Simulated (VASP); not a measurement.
# Re in VASP: notebook

Re is run at these levels: PBE; tasks: electric field gradients.

Program: VASP 6.6.1. These are calculated values, not measurements. Logs are shortened: lines on timing, memory, paths and dates and some standing lists are left out, and cuts for length are marked.

**1. The cell of the first run**

It takes space group Im-3m (No. 229, cubic). Conventional cell: a = 3.114 Å, b = 3.114 Å, c = 3.114 Å, α = 90.00°, β = 90.00°, γ = 90.00°. Within 3.6 Å of Re (site symmetry m-3m) lie 14 Re at 2.70 to 3.11 Å.

This isn't the form of Re at room conditions, which is hcp.

**2. Electric field gradients, PBE**

Input file INCAR:

```
SYSTEM = Re
PREC = Accurate
ENCUT = 520
EDIFF = 1E-8
ISMEAR = -1
SIGMA = 0.05
LREAL = .FALSE.
LASPH = .TRUE.
NELM = 120
ALGO = Normal
ISIF = 2
LWAVE = .FALSE.
LCHARG = .FALSE.
GGA = PE
LEFG = .TRUE.
NBANDS = 10
GGA_COMPAT = .FALSE.
```

Input file KPOINTS:

```
regular mesh
0
G
  11 11 11
  0 0 0
```

Input file POSCAR:

```
Re
1.0
   -1.5570899009      1.5570899009      1.5570899009
    1.5570899009     -1.5570899009      1.5570899009
    1.5570899009      1.5570899009     -1.5570899009
Re
1
Direct
    0.0000000000      0.0000000000      0.0000000000
```

Potentials or basis: VASP PAW PBE potentials, release 64 (Re).

Run with:

```
$ cat potpaw_PBE.64/Re/POTCAR > POTCAR
$ mpirun -np 1 vasp_std > vasp.out
```

OUTCAR:

```text
SYSTEM = Re
   PREC = Accurate
   ENCUT = 520
   EDIFF = 1E-8
   ISMEAR = -1
   LREAL = .FALSE.
   LASPH = .TRUE.
   NELM = 120
   ISIF = 2
   GGA = PE

 ion  position               nearest neighbor table
   1  0.000  0.000  0.000-

  LATTYP: Found a body centered cubic cell.
 ALAT       =     3.1141798018

  Lattice vectors:

 A1 = (  -1.5570899009,   1.5570899009,   1.5570899009)
 A2 = (   1.5570899009,  -1.5570899009,   1.5570899009)
 A3 = (   1.5570899009,   1.5570899009,  -1.5570899009)

Analysis of symmetry for initial positions (statically):
=====================================================================
 Subroutine PRICEL returns:
 Original cell was already a primitive cell.

 Routine SETGRP: Setting up the symmetry group for a
 body centered cubic supercell.

 Subroutine GETGRP returns: Found 48 space group operations
 (whereof 48 operations were pure point group operations)
 out of a pool of 48 trial point group operations.

The static configuration has the point symmetry O_h .

Analysis of symmetry for dynamics (positions and initial velocities):
=====================================================================
 Subroutine PRICEL returns:
 Original cell was already a primitive cell.

 Routine SETGRP: Setting up the symmetry group for a
 body centered cubic supercell.

 Subroutine GETGRP returns: Found 48 space group operations
 (whereof 48 operations were pure point group operations)
 out of a pool of 48 trial point group operations.

The dynamic configuration has the point symmetry O_h .

 Subroutine INISYM returns: Found 48 space group operations
 (whereof 48 operations are pure point group operations),
 and found     1 'primitive' translations

----------------------------------------------------------------------------------------

                                     Primitive cell

  volume of cell :      15.1008

  direct lattice vectors                    reciprocal lattice vectors
    -1.557089901  1.557089901  1.557089901     0.000000000  0.321111838  0.321111838
     1.557089901 -1.557089901  1.557089901     0.321111838  0.000000000  0.321111838
     1.557089901  1.557089901 -1.557089901     0.321111838  0.321111838  0.000000000

  length of vectors
     2.696958820  2.696958820  2.696958820     0.454120716  0.454120716  0.454120716

  position of ions in fractional coordinates (direct lattice)
     0.000000000  0.000000000  0.000000000

  ion indices of the primitive-cell ions
   primitive index   ion index
                 1           1

----------------------------------------------------------------------------------------

 KPOINTS: regular mesh

Automatic generation of k-mesh.
 Grid dimensions read from file:
 generate k-points for:   11   11   11

 Generating k-lattice:

  Cartesian coordinates                     Fractional coordinates (reciprocal lattice)
     0.000000000  0.029191985  0.029191985     0.090909091  0.000000000  0.000000000
     0.029191985  0.000000000  0.029191985     0.000000000  0.090909091  0.000000000
     0.029191985  0.029191985  0.000000000     0.000000000  0.000000000  0.090909091

  Length of vectors
     0.041283701  0.041283701  0.041283701

  Shift w.r.t. Gamma in fractional coordinates (k-lattice)
     0.000000000  0.000000000  0.000000000

 Subroutine IBZKPT returns following result:
 ===========================================

 Found     56 irreducible k-points:

 Following reciprocal coordinates:
            Coordinates               Weight
  0.000000  0.000000  0.000000      1.000000
  0.090909  0.000000  0.000000     12.000000
  0.181818  0.000000  0.000000     12.000000
  0.272727  0.000000  0.000000     12.000000
  0.363636  0.000000  0.000000     12.000000
  0.454545  0.000000  0.000000     12.000000
[... 16 lines left out ...]
  0.272727  0.181818  0.090909     48.000000
  0.363636  0.181818  0.090909     24.000000
 [... further k-points ...]
   k-points           NKPTS =     56   k-points in BZ     NKDIM =     56   number of bands    NBANDS=     10
   number of dos      NEDOS =    301   number of ions     NIONS =      1
   total plane-waves  NPLWV =   8000
   dimension x,y,z NGX =    20 NGY =   20 NGZ =   20
   dimension x,y,z NGXF=    40 NGYF=   40 NGZF=   40
   ions per type =               1
   NGX,Y,Z   is equivalent  to a cutoff of  12.33, 12.33, 12.33 a.u.
   NGXF,Y,Z  is equivalent  to a cutoff of  24.66, 24.66, 24.66 a.u.
 SYSTEM =  Re
   PREC   = accura    normal or accurate (medium, high low for compatibility)
   ISTART =      0    job   : 0-new  1-cont  2-samecut
   ICHARG =      2    charge: 1-file 2-atom 10-const
   ISPIN  =      1    spin polarized calculation?
   LNONCOLLINEAR =      F non collinear calculations
   LSORBIT =      F    spin-orbit coupling
   LASPH  =      T    aspherical Exc in radial PAW
   ENCUT  =  520.0 eV  38.22 Ry    6.18 a.u.   5.01  5.01  5.01*2*pi/ulx,y,z
   NELM   =    120;   NELMIN=  2; NELMDL= -5     # of ELM steps
   EDIFF  = 0.1E-07   stopping-criterion for ELM
   LREAL  =      F    real-space projection
   EDIFFG = 0.1E-06   stopping-criterion for IOM
   NSW    =      0    number of steps for IOM
   IBRION =     -1    ionic relax: 0-MD 1-quasi-New 2-CG
   NFREE  =      0    steps in history (QN), initial steepest desc. (CG)
   ISIF   =      2    stress and relaxation
   ISYM   =      2    0-nonsym 1-usesym 2-fastsym
   POTIM  = 0.5000    time-step for ionic-motion
   TEBEG  =    0.0;   TEEND  =   0.0 temperature during run
   PSTRESS=    0.0 pullay stress
   NELECT =       7.0000    total number of electrons
   NUPDOWN=      -1.0000    fix difference up-down
   EMIN   =  10.00;   EMAX   =-10.00  energy-range for DOS
   EFERMI =   0.00;   METHOD = LEGACY
   ISMEAR =    -1;   SIGMA  =   0.05  broadening in eV -4-tet -1-fermi 0-gaus
   EFERMI_NEDOS =   21; number of points for ismear=-14 and -15
   IALGO  =     38    algorithm
   IMIX   =      4    mixing-type and parameters
     AMIX     =   0.40;   BMIX     =  1.00
     AMIX_MAG =   1.60;   BMIX_MAG =  1.00
  volume/ion in A,a.u.               =      15.10       101.91
  Fermi-wavevector in a.u.,A,eV,Ry     =   1.266992  2.394267 21.841002  1.605268
  Thomas-Fermi vector in A             =   2.400163
   LORBIT       =      0    0 simple, 1 ext, 2 COOP (PROOUT), +10 PAW based schemes
   GGA     = PE    functional components
   LHFCALC =     F    Hartree Fock is set to
   AEXX    =    0.0000 exact exchange contribution
   IVDW    =     0    specifies the selected vdW correction
   LEPSILON=     F    determine dielectric tensor
   LRPA    =     F    only Hartree local field effects (RPA)
 non-spin polarized calculation
  energy-cutoff  :      520.00
  volume of cell :       15.10
 maximum number of plane-waves:       417
   NGX =  9   NGY =  9   NGZ =  9

 number of electron       7.0000000 magnetization

 Free energy of the ion-electron system (eV)
  ---------------------------------------------------
  ext. energy  EPLUGINS =         0.00000000
  ---------------------------------------------------
  free energy    TOTEN  =       -12.11426005 eV

  energy without entropy =      -12.10311116  energy(sigma->0) =      -12.10868561

 E-fermi :   8.5195     XC(G=0): -13.5895

 val. band max:        8.5153390043   @ k =   0.0909   0.0909   0.0909
 cond. band min:       8.5194865996   @ k =  -0.4545   0.4545   0.0909
 fundamental gap:      0.0041475952
 Fermi energy:         8.5194682148

 k-point     1 :       0.0000    0.0000    0.0000
  band No.  band energies     occupation
      1      -2.1095      2.00000
      2       5.8383      2.00000
      3       5.8383      2.00000
      4       5.8383      2.00000
      5       9.2186      0.00000
      6       9.2186      0.00000
      7      23.9880      0.00000
      8      23.9880      0.00000
      9      23.9880      0.00000
     10      35.7744      0.00000

 k-point     2 :       0.0909    0.0000    0.0000
  band No.  band energies     occupation
      1      -1.7192      2.00000
      2       5.6240      2.00000
      3       5.7962      2.00000
      4       6.2156      2.00000
      5       8.9215      0.00064
      6       9.2309      0.00000
      7      24.2670      0.00000
      8      24.6447      0.00000
      9      24.7587      0.00000
     10      33.0428      0.00000
[... 274 lines left out ...]
 k-point    24 :       0.3636    0.1818    0.0909
  band No.  band energies     occupation
      1       2.7146      2.00000
      2       3.7812      2.00000
      3       6.0021      2.00000
      4       9.5755      0.00000
      5      10.0574      0.00000
      6      16.1346      0.00000
      7      16.1859      0.00000
      8      21.0106      0.00000
      9      22.8097      0.00000
     10      32.3709      0.00000

 [... further k-points ...]

------------------------ aborting loop because EDIFF is reached ----------------------------------------

  FORCE on cell =-STRESS in cart. coord.  units (eV):
  Direction    XX          YY          ZZ          XY          YZ          ZX
  --------------------------------------------------------------------------------------
  -------------------------------------------------------------------------------------
  Total       -0.0743942     -0.0743942     -0.0743942      0.0000000     -0.0000000      0.0000000
  in kB       -7.8931193     -7.8931193     -7.8931193      0.0000000     -0.0000000      0.0000000
  external PRESSURE =      -7.8931193 kB  Pullay stress =       0.0000000 kB

 VOLUME and BASIS-vectors are now :
 -----------------------------------------------------------------------------
  energy-cutoff  :      520.00
  volume of cell :       15.10
      direct lattice vectors                 reciprocal lattice vectors
    -1.557089901  1.557089901  1.557089901     0.000000000  0.321111838  0.321111838
     1.557089901 -1.557089901  1.557089901     0.321111838  0.000000000  0.321111838
     1.557089901  1.557089901 -1.557089901     0.321111838  0.321111838  0.000000000

 POSITION                                       TOTAL-FORCE (eV/Angst)
 -----------------------------------------------------------------------------------
      0.00000      0.00000      0.00000        -0.000000      0.000000     -0.000000
 -----------------------------------------------------------------------------------
    total drift:                                0.000000      0.000000      0.000000

  FREE ENERGIE OF THE ION-ELECTRON SYSTEM (eV)
  ---------------------------------------------------
  free  energy   TOTEN  =       -12.1142600470 eV

  energy  without entropy=      -12.1031111634  energy(sigma->0) =      -12.10868561

 Electric field gradients (V/A^2)
---------------------------------------------------------------------
 ion       V_xx      V_yy      V_zz      V_xy      V_xz      V_yz
---------------------------------------------------------------------
   1      -0.000     0.000     0.000     0.000     0.000     0.000
---------------------------------------------------------------------

 Electric field gradients after diagonalization (V/A^2)
 (convention: |V_zz| > |V_xx| > |V_yy|)
----------------------------------------------------------------------
 ion       V_xx      V_yy      V_zz     asymmetry (V_yy - V_xx)/ V_zz
----------------------------------------------------------------------
   1      -0.000    -0.000     0.000       0.000
----------------------------------------------------------------------

           NMR quadrupolar parameters

 Cq : quadrupolar parameter    Cq=e*Q*V_zz/h
 eta: asymmetry parameters     (V_yy - V_xx)/ V_zz
 Q  : nuclear electric quadrupole moment in mb (millibarn)
----------------------------------------------------------------------
 ion       Cq(MHz)       eta       Q (mb)
----------------------------------------------------------------------
   1       0.000       0.000       1.000
----------------------------------------------------------------------
```

It used 8 s of CPU time on 1 thread of Intel(R) Xeon(R) Processor (Emerald Rapids), with other jobs on the host.

Results:

```
Free energy                             : -12.1143 eV
Pressure                                : -0.8 GPa
Band gap on the k mesh                  : zero (an odd number of electrons rules out a gap without spin polarisation)
Largest electric field gradient by atom : under 0.05 V/Å² on every atom
```

Levels at points of the mesh, in eV from the Fermi level:
```
           k point  band 1  band 2  band 3  band 4  band 5  band 6  band 7  band 8
(0.00, 0.00, 0.00)  -10.63   -2.68   -2.68   -2.68    0.70    0.70   15.47   15.47
```

Caveat: spin-orbit coupling is left out, which moves the levels of the heavy elements.

**3. Electric field gradients, PBE (xy shear strain of -2 %)**

Input file INCAR:

```
PREC = Accurate
ENCUT = 520
EDIFF = 1E-8
ISMEAR = -1
SIGMA = 0.05
LREAL = F
LASPH = T
NELM = 120
ALGO = Normal
ISIF = 2
LWAVE = F
LCHARG = F
GGA = PE
LEFG = T
NBANDS = 10
GGA_COMPAT = F
```

Input file KPOINTS:

```
regular mesh
0
Gamma
  15 15 15
```

Input file POSCAR:

```
Re
1.0
   -1.5726607999      1.5726607999      1.5570899009
    1.5726607999     -1.5726607999      1.5570899009
    1.5415190019      1.5415190019     -1.5570899009
Re
1
Direct
    0.0000000000      0.0000000000      0.0000000000
```

Potentials or basis: VASP PAW PBE potentials, release 64 (Re).

Run with:

```
$ cat potpaw_PBE.64/Re/POTCAR > POTCAR
$ mpirun -np 1 vasp_std > vasp.out
```

OUTCAR:

```text
PREC = Accurate
   ENCUT = 520
   EDIFF = 1E-8
   ISMEAR = -1
   LREAL = F
   LASPH = T
   NELM = 120
   ISIF = 2
   GGA = PE

 ion  position               nearest neighbor table
   1  0.000  0.000  0.000-

  LATTYP: Found a face centered orthorhombic cell.
 ALAT       =     3.1141798018
 B/A-ratio  =     1.4000714268
 C/A-ratio  =     1.4283556980

  Lattice vectors:

 A1 = (  -0.0311417980,   3.1141798018,   0.0000000000)
 A2 = (  -1.5726607999,   1.5726607999,   1.5570899009)
 A3 = (   1.5415190019,   1.5415190019,   1.5570899009)

Analysis of symmetry for initial positions (statically):
=====================================================================
 Subroutine PRICEL returns:
 Original cell was already a primitive cell.

 Routine SETGRP: Setting up the symmetry group for a
 face centered orthorhombic supercell.

 Subroutine GETGRP returns: Found  8 space group operations
 (whereof  8 operations were pure point group operations)
 out of a pool of  8 trial point group operations.

The static configuration has the point symmetry D_2h.

Analysis of symmetry for dynamics (positions and initial velocities):
=====================================================================
 Subroutine PRICEL returns:
 Original cell was already a primitive cell.

 Routine SETGRP: Setting up the symmetry group for a
 face centered orthorhombic supercell.

 Subroutine GETGRP returns: Found  8 space group operations
 (whereof  8 operations were pure point group operations)
 out of a pool of  8 trial point group operations.

[... 156 lines left out ...]
      3       5.8326      2.00000
      4       6.0291      2.00000
      5       9.2246      0.00000
      6       9.2374      0.00000
      7      23.7886      0.00000
      8      23.9908      0.00000
      9      24.1894      0.00000
     10      35.7773      0.00000
[... 287 lines left out ...]
 k-point    24 :       0.2000    0.1333   -0.0000
  band No.  band energies     occupation
      1       1.0317      2.00000
      2       4.5515      2.00000
      3       4.8823      2.00000
      4       8.3970      1.68939
      5       9.7139      0.00000
      6       9.7747      0.00000
      7      23.1278      0.00000
      8      24.6411      0.00000
      9      27.7242      0.00000
     10      28.6332      0.00000

 [... further k-points ...]

------------------------ aborting loop because EDIFF is reached ----------------------------------------

  FORCE on cell =-STRESS in cart. coord.  units (eV):
  Direction    XX          YY          ZZ          XY          YZ          ZX
  --------------------------------------------------------------------------------------
  -------------------------------------------------------------------------------------
  Total       -0.0264810     -0.0264810     -0.0615765      0.2493716      0.0000000      0.0000000
  in kB       -2.8098810     -2.8098810     -6.5338368     26.4606198      0.0000000      0.0000000
  external PRESSURE =      -4.0511996 kB  Pullay stress =       0.0000000 kB

 VOLUME and BASIS-vectors are now :
 -----------------------------------------------------------------------------
  energy-cutoff  :      520.00
  volume of cell :       15.10
      direct lattice vectors                 reciprocal lattice vectors
    -1.572660800  1.572660800  1.557089901     0.003211440  0.321143952  0.321111838
     1.572660800 -1.572660800  1.557089901     0.321143952  0.003211440  0.321111838
     1.541519002  1.541519002 -1.557089901     0.324355392  0.324355392  0.000000000

 POSITION                                       TOTAL-FORCE (eV/Angst)
 -----------------------------------------------------------------------------------
      0.00000      0.00000      0.00000         0.000000     -0.000000      0.000000
 -----------------------------------------------------------------------------------
    total drift:                                0.000000      0.000000      0.000000

  FREE ENERGIE OF THE ION-ELECTRON SYSTEM (eV)
  ---------------------------------------------------
  free  energy   TOTEN  =       -12.1000656084 eV

  energy  without entropy=      -12.0882950476  energy(sigma->0) =      -12.09418033

 Electric field gradients (V/A^2)
---------------------------------------------------------------------
 ion       V_xx      V_yy      V_zz      V_xy      V_xz      V_yz
---------------------------------------------------------------------
   1       0.219     0.219    -0.438   -16.084     0.000     0.000
---------------------------------------------------------------------

 Electric field gradients after diagonalization (V/A^2)
 (convention: |V_zz| > |V_xx| > |V_yy|)
----------------------------------------------------------------------
 ion       V_xx      V_yy      V_zz     asymmetry (V_yy - V_xx)/ V_zz
----------------------------------------------------------------------
   1     -15.865    -0.438    16.302       0.946
----------------------------------------------------------------------

           NMR quadrupolar parameters

 Cq : quadrupolar parameter    Cq=e*Q*V_zz/h
 eta: asymmetry parameters     (V_yy - V_xx)/ V_zz
 Q  : nuclear electric quadrupole moment in mb (millibarn)
----------------------------------------------------------------------
 ion       Cq(MHz)       eta       Q (mb)
----------------------------------------------------------------------
   1       0.039       0.946       1.000
----------------------------------------------------------------------
```

Run time: 74 s. Hardware: 1 thread of Intel Xeon (Emerald Rapids), shared host; peak memory 0.2 GiB.

What came out:

* Free energy: -12.1001 eV
* Pressure: -0.4 GPa
* Band gap on the k mesh: zero (an odd number of electrons rules out a gap without spin polarisation)
* Largest electric field gradient by atom: Re +16.3 V/Å²

Stress tensor (GPa, compression positive):
```
-0.28  2.65  0.00
 2.65 -0.28  0.00
 0.00  0.00 -0.65
```

Levels at points of the mesh, in eV from the Fermi level:
| k point | band 1 | band 2 | band 3 | band 4 | band 5 | band 6 |
| --- | --- | --- | --- | --- | --- | --- |
| (0.00, 0.00, 0.00) | -10.59 | -2.82 | -2.65 | -2.45 | 0.74 | 0.76 |

Electric field gradients, principal values (V/Å²):
```
atom   least   middle  greatest (by size)
1 Re  -0.438  -15.865              16.302
```

Caveat: the cell differs from its parent crystal (xy shear strain of -2 %); without QUAD_EFG the Cq values of the log hold for a quadrupole moment of 1 mb, not for the nuclei; spin-orbit coupling is left out, which moves the levels of the heavy elements.
